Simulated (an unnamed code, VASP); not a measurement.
## BaTe: VASP beside the unnamed code

```
Ba Te
1.0
     0.00000    3.43258    3.43258
     3.43258    0.00000    3.43258
     3.43258    3.43258    0.00000
Ba Te
1 1
Direct
  0.00000 0.00000 0.00000
  0.50000 0.50000 0.50000
```

Change from the starting cell: volume scaled by 1.02, PAW files.

Alike in both runs: task electric field gradients; functional PBEsol; k mesh 10 × 10 × 10; occupations fermi-dirac, width 0.05 eV; no spin polarisation.

|  | VASP | unnamed code |
| --- | --- | --- |
| version | VASP 6.6.1 | unnamed code |
| potentials or method | VASP PAW PBE potentials, release 64 (Ba_sv, Te) | PAW with the unnamed code's default frozen-core files, scalar-relativistic |
| plane-wave cutoff (eV) | 520 | 420 |
| valence electrons in the cell | 16 | 26 |

The unnamed code gave:

| Quantity | Value |
| --- | --- |
| pressure (GPa) | 1.1 |

Task: Estimate VASP's values.

Result: Pressure (GPa): 1.6.

VASP's potentials were made for PBE, not for PBEsol. With one functional, cell and mesh, what is left measures potentials, basis and numerics. VASP's potentials hold 16 valence electrons a cell and the unnamed code's 26, so a difference there can come from the potentials and not from the codes.

Spin-orbit coupling is off throughout.

How long it took:

- unnamed code: 5.1 s of wall time on 1 thread of an Intel Xeon Platinum 8488C (Sapphire Rapids), started by `dft run input.yaml --threads 1 --pin off --max-ram 3072MiB --backend cpu --events-out ev --progress --plain --runs-dir out`.

Each run was timed once on a host shared with other jobs, which can slow it. A time includes anything else that the run computed. The unnamed code was a development build. These times show the scale of the cost.
